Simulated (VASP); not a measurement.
Input of a VASP 6.6.1 run:

INCAR

```
SYSTEM = CoPtO2
PREC = Accurate
ENCUT = 520
EDIFF = 1E-7
ISMEAR = 1
SIGMA = 0.2
LREAL = .False.
LASPH = .True.
NELM = 60
ALGO = Fast
ISIF = 2
LWAVE = .False.
LCHARG = .False.
GGA = PE
IBRION = 2
NSW = 80
EDIFFG = -0.002
```

The input KPOINTS:

```
regular mesh
0
Gamma
  12 12 12
  0 0 0
```

Contents of POSCAR:

```
CoPtO2
1.0
    1.4112950000      0.8148115482      5.9361333333
   -1.4112950000      0.8148115482      5.9361333333
    0.0000000000     -1.6296230963      5.9361333333
Co Pt O
1 1 2
Direct
    0.5000000000      0.5000000000      0.5000000000
    0.0000000000      0.0000000000      0.0000000000
    0.8877559700      0.8877559700      0.8877559700
    0.1122440300      0.1122440300      0.1122440300
```

Potentials or basis: VASP PAW PBE potentials, release 64 (Co, Pt, O).

Run with:

```bash
$ cat potpaw_PBE.64/Co/POTCAR potpaw_PBE.64/Pt/POTCAR potpaw_PBE.64/O/POTCAR > POTCAR
$ mpirun -np 1 vasp_std > vasp.out
```

Question: What does it give for the band gap on the k mesh?

Answer: Zero (an odd number of electrons rules out a gap without spin polarisation).

Question: What does it give for the energy gained by relaxing?

Answer: 0.0 meV/atom.

Final structure:
```
Co Pt O
1.0
     1.41129    0.81481    5.93613
    -1.41129    0.81481    5.93613
     0.00000   -1.62962    5.93613
Co Pt O
1 1 2
Cartesian
  0.0000 0.0000 8.9042
  0.0000 0.0000 0.0000
  0.0000 0.0000 15.8115
  0.0000 0.0000 1.9969
```

Caveat: spin-orbit coupling is left out, which moves the levels of the heavy elements; an odd number of electrons without spin polarisation forces a metal; a magnetic or distorted state may lie lower; the run has no spin polarisation; semilocal functionals often make such compounds metallic where correlation or magnetic order opens a gap, which also shifts bond lengths. With open d or f shells a metallic result of PBE can be an artefact of self-interaction; +U or a hybrid may open a gap.

Timing: the PBE relaxation behind this (4 atoms in its input) took 27 min of wall time on one MPI rank of virtual AMD Turin. The host was shared with other jobs, which can slow a run.
